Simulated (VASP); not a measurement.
Input of a VASP 6.6.1 run:

The input INCAR:

```
PREC     = Accurate       # precision mode
ENCUT    = 500            # plane-wave cutoff, eV
EDIFF    = 1E-6           # SCF threshold, eV
ISMEAR   = 0              # smearing method
SIGMA    = 0.2            # smearing width, eV
LREAL    = False          # projectors in reciprocal space
LASPH    = True           # aspherical terms in the spheres
NELM     = 120            # most SCF steps
ALGO     = Normal         # electronic algorithm
ISIF     = 2              # what is computed and relaxed
LWAVE    = False          # write WAVECAR
LCHARG   = True           # write CHGCAR
GGA      = PE             # functional
LELF     = True           # ELF
LVHAR    = True         
NBANDS   = 35             # bands
GGA_COMPAT= False
```

KPOINTS

```
Automatic mesh
0
Gamma
  4 4 2
```

File POSCAR:

```
AlGa3Sb2
1.0
    4.7620886435      0.0000000000      0.0000000000
   -2.3810443217      4.1240897403      0.0000000000
    0.0000000000      0.0000000000      7.0159753076
Al Ga Sb
1 3 2
Direct
    0.0000000000      0.0000000000      0.0000000000
    0.0000000000      0.0000000000      0.5000000000
    0.6666666667      0.3333333333      0.3309845166
    0.3333333333      0.6666666667      0.6690154834
    0.6666666667      0.3333333333      0.8156666935
    0.3333333333      0.6666666667      0.1843333065
```

Potentials or basis: VASP PAW PBE potentials, release 64 (Al, Ga_d, Sb).

The run is started by

```sh
$ cat potpaw_PBE.64/Al/POTCAR potpaw_PBE.64/Ga_d/POTCAR potpaw_PBE.64/Sb/POTCAR > POTCAR
$ mpirun -np 1 vasp_std > vasp.out
```

Q: Predict the largest force.

A: 0.025 eV/Å.

Q: Estimate the band gap on the k mesh.

A: Zero (bands 26 and 27 overlap by 1.21 eV).

Forces in eV/Å, atoms in the order of the input:
```
Al   0.000  0.000  0.000
Ga   0.000  0.000  0.000
Ga   0.000  0.000  0.014
Ga   0.000  0.000 -0.014
Sb   0.000  0.000  0.025
Sb   0.000  0.000 -0.025
```

Caveat: the k points lie up to 0.45 Å⁻¹ apart, too coarse for converged energies and pressures of a metal; spin-orbit coupling is left out, which moves the levels of the heavy elements.

The PBE single point behind this (6 atoms in its input) needed 67 s of wall time on one MPI rank of AMD EPYC (Zen 3). The host was shared, so the time is rough.
